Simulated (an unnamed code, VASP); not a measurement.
**Two plane-wave programs on NbC2**

```
CELL_PARAMETERS angstrom
2.59963 -2.66111 0.53209
2.59963 2.66111 0.53209
-0.51670 0.00000 5.95880
ATOMIC_POSITIONS crystal
Nb 0.42259 0.57741 0.25000
Nb 0.57741 0.42259 0.75000
C 0.52745 0.88823 0.91480
C 0.47255 0.11177 0.08520
C 0.11177 0.47255 0.58520
C 0.88823 0.52745 0.41480
```

Alike in both runs: functional PBE; k mesh 8 × 8 × 6; occupations gaussian, width 0.1 eV; no spin polarisation.

The unnamed code relaxed the structure, and its values are those at the end. VASP's run is a single point on that final structure, the one shown.

```csv
,VASP,unnamed code
version,VASP 6.6.1,unnamed code
potentials or method,"VASP PAW PBE potentials, release 64 (Nb_sv, C)","scalar-relativistic, plane waves, PAW"
plane-wave cutoff (eV),520,420
valence electrons in the cell,42,42
```

The unnamed code gave:

| Item | Value |
| --- | --- |
| gap on the k mesh at the Fermi level (eV) | none |
| pressure (GPa) | 0.0 |
| rms of the force components (eV/Å) | 0.001 |

Question: What did VASP give for the same quantities?

Answer: gap on the k mesh at the Fermi level (eV): none; pressure (GPa): -0.2; rms of the force components (eV/Å): 0.047.

A gap of «none» marks a metal or a gap that the smearing closes. With one functional, cell and mesh, what is left measures potentials, basis and numerics.

Cost of the runs:

- unnamed code: 45 s of wall time on 1 thread of an Intel Xeon 6975P-C (Granite Rapids), started by `dft run input.yaml --threads 1 --pin off --max-ram 2560MiB --backend cpu --events-out ev --progress --plain --runs-dir out`.

Each time is that of a single run on a host shared with other jobs, which can slow it. The unnamed code's time covers its whole relaxation, of 6 steps. The unnamed code was a development build.
